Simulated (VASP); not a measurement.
A run of VASP 6.6.1 is set up as follows.

File INCAR:

```
  ALGO = Normal
  EDIFF = 1E-6
  ENCUT = 520
  GGA = CA
  ISIF = 2
  ISMEAR = 0
  LASPH = True
  LCHARG = True
  LELF = True
  LREAL = False
  LVHAR = True
  LWAVE = False
  NBANDS = 16
  NELM = 60
  PREC = Accurate
  SIGMA = 0.01
```

The input KPOINTS:

```
k-points
0
Gamma
  10 10 10
```

The input POSCAR:

```
GaAs
1.0
    0.0444469995      2.8350836082      2.8350836082
    2.8350836082      0.0444469995      2.8350836082
    2.8350836082      2.8350836082      0.0444469995
Ga As
1 1
Direct
    0.0010209500      0.0010209500      0.0010209500
    0.2489790500      0.2489790500      0.2489790500
```

Potentials or basis: VASP PAW LDA potentials, release 64 (Ga_d, As).

The run is started by

```bash
$ cat potpaw_LDA.64/Ga_d/POTCAR potpaw_LDA.64/As/POTCAR > POTCAR
$ mpirun -np 1 vasp_std > vasp.out
```

**Question.** What does it give for the band gap on the k mesh?

**Answer.** 0.37 eV, direct.

**Question.** Predict the pressure.

**Answer.** -0.5 GPa.

Forces in eV/Å, atoms in the order of the input:
```
Ga   0.002  0.002  0.002
As  -0.002 -0.002 -0.002
```

A k mesh can miss the band edges.

Run time: the LDA single point behind this (2 atoms in its input) took 34 s of wall time on one MPI rank of Intel Xeon Platinum 8559C (Emerald Rapids). The host was shared with other jobs.
